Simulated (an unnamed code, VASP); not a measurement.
TiN in VASP and in the unnamed code

The input INCAR:

```
PREC = Accurate ; ENCUT = 520
EDIFF = 1E-6 ; ISMEAR = 1
SIGMA = 0.1 ; LREAL = F
LASPH = T ; NELM = 120
ALGO = Normal ; ISIF = 2
LWAVE = F ; LCHARG = T
LDIPOL = T ; IDIPOL = 3
DIPOL = 0.5 0.5 0.715 ; GGA = PE
LELF = T ; LVHAR = T
LVACPOTAV = T ; NBANDS = 63
GGA_COMPAT = F ; NELMDL = -8
```

KPOINTS

```
Automatic mesh
0
Gamma
  9 9 1
```

Contents of POSCAR:

```
TiN
1.0
    2.5288423309      4.3800834014      0.0000000000
   -5.0576846618      0.0000000000      0.0000000000
    0.0000000000      0.0000000000     29.0705847276
N Ti
6 6
Direct
    0.3333333333      0.6666666667      0.6567114306
    0.6666666667      0.3333333333      0.6511255122
    0.0000000000      0.0000000000      0.6562126823
    0.6683214099      0.6676940221      0.7367097640
   -0.0006273878      0.3316785901      0.7367097640
    0.3323059779      0.0006273878      0.7367097640
    0.3369385920      0.3440152768      0.6915829647
    0.6559847232     -0.0070766847      0.6915829647
    0.0070766847      0.6630614080      0.6915829647
    0.6666666667      0.3333333333      0.7746426880
    0.0000000000      0.0000000000      0.7752788394
    0.3333333333      0.6666666667      0.7797613502
```

Input for the unnamed code:

```yaml
crystal:
  lattice:
    - [2.5288423309, 4.3800834014, 0.0]
    - [-5.0576846618, 0.0, 0.0]
    - [0.0, 0.0, 29.0705847276]
  atoms:
    - { symbol: "N", position: [0.3333333333, 0.6666666667, 0.6567114306] }
    - { symbol: "N", position: [0.6666666667, 0.3333333333, 0.6511255122] }
    - { symbol: "N", position: [0.0, 0.0, 0.6562126823] }
    - { symbol: Ti, position: [0.336938592, 0.3440152768, 0.6915829647] }
    - { symbol: Ti, position: [0.6559847232, -0.0070766847, 0.6915829647] }
    - { symbol: Ti, position: [0.0070766847, 0.663061408, 0.6915829647] }
    - { symbol: "N", position: [0.6683214099, 0.6676940221, 0.736709764] }
    - { symbol: "N", position: [-0.0006273878, 0.3316785901, 0.736709764] }
    - { symbol: "N", position: [0.3323059779, 0.0006273878, 0.736709764] }
    - { symbol: Ti, position: [0.6666666667, 0.3333333333, 0.774642688] }
    - { symbol: Ti, position: [0.0, 0.0, 0.7752788394] }
    - { symbol: Ti, position: [0.3333333333, 0.6666666667, 0.7797613502] }
basis:
  ecutwfc: 420
kpoints:
  mp_grid: { grid: [9, 9, 1] }
hamiltonian:
  xc: pbe
  pseudopotentials: { kind: paw, paw: { folder: soft_1 } }
scf:
  occupations: { method: methfessel_paxton, width: 0.1 }
  n_extra_bands: 14
  max_iter: 160
output:
  forces: true
  eigenvalues: true
efield:
  axis: 3
  dipole_correction: true
```

Alike in both runs: task single point; functional PBE; k mesh 9 × 9 × 1; occupations methfessel-paxton of order 1, width 0.1 eV; no spin polarisation.

|  | VASP | unnamed code |
| --- | --- | --- |
| version | VASP 6.6.1 | unnamed code |
| potentials or method | VASP PAW PBE potentials, release 64 (N, Ti_sv), cutoff 520 eV | scalar-relativistic, plane waves, PAW |
| valence electrons in the cell | 102 | 102 |

```tsv
	VASP	unnamed code	unnamed code less VASP
gap on the k mesh at the Fermi level (eV)	none	none	-
rms of the force components (eV/Å)	1.496	1.506	+0.0100
```

A gap of «none» marks a metal or a gap that the smearing closes.

Cost of the runs:

|  | VASP | unnamed code |
| --- | --- | --- |
| wall time | not given | 2.5 s |
| run on | 1 core | 4 threads |
| processor | Intel Xeon 8259CL | AMD EPYC 7R13 (Zen 3) |
| GPUs | none | 1 NVIDIA H100 GPU |
| launch command | `mpirun -np 1 vasp_std > vasp.out` | not recorded |

Each run was timed once on a shared host, so it is rough. A run may also have computed things that aren't shown. The unnamed code was a development build.
